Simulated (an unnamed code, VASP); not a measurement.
# SiO2: VASP beside the unnamed code

```
CELL_PARAMETERS angstrom
5.02160 0.00000 0.00000
-2.51080 4.34884 0.00000
0.00000 0.00000 5.50970
ATOMIC_POSITIONS crystal
Si 0.47892 0.00457 0.33210
Si 0.00225 0.47452 0.66728
Si 0.51905 0.52136 0.00063
O 0.41463 0.26567 0.21613
O 0.75976 0.16136 0.52667
O 0.83383 0.57265 0.87336
O 0.24997 0.40158 0.79614
O 0.16875 0.75407 0.47190
O 0.57267 0.84387 0.11581
```

Change from the starting cell: mode 4 frozen in at +0.098 Å and mode 17 at +0.000 Å (largest displacements).

Alike in both runs: task single point; functional PBE; k mesh 6 × 6 × 4; occupations gaussian, width 0.05 eV; no spin polarisation.

|  | VASP | unnamed code |
| --- | --- | --- |
| version | VASP 6.6.1 | unnamed code |
| potentials or method | VASP PAW PBE potentials, release 64 (Si, O) | scalar-relativistic, plane waves, PAW |
| plane-wave cutoff (eV) | 600 | 520 |
| valence electrons in the cell | 48 | 48 |

```tsv
	VASP	unnamed code	unnamed code less VASP
gap on the k mesh at the Fermi level (eV)	5.61	5.62	+0.004
least direct gap on the mesh (eV)	5.92	5.92	+0.001
pressure (GPa)	-0.6	-0.4	+0.19
traceless stress, the component that is largest in VASP (GPa)	1.18	1.16	-0.029
rms of the force components (eV/Å)	0.043	0.038	-0.0043
```

Atom by atom the forces differ by 0.008 eV/Å (rms over components). The functional is the same, so the differences come from potentials, cutoffs and numerics.

Time and hardware:

|  | VASP | unnamed code |
| --- | --- | --- |
| wall time | not given | 34 s |
| run on | 1 core | 2 threads |
| processor | virtual AMD Turin | Arm Neoverse N1 |
| launch command | `mpirun -np 1 vasp_std > vasp.out` | `dft run input.yaml --threads 2 --pin off --max-ram 4096MiB --backend cpu --events-out ev --progress --plain --runs-dir out` |

Each time is that of a single run on a host shared with other jobs, which can slow it. A run may also have computed things that aren't shown. The unnamed code was a development build.
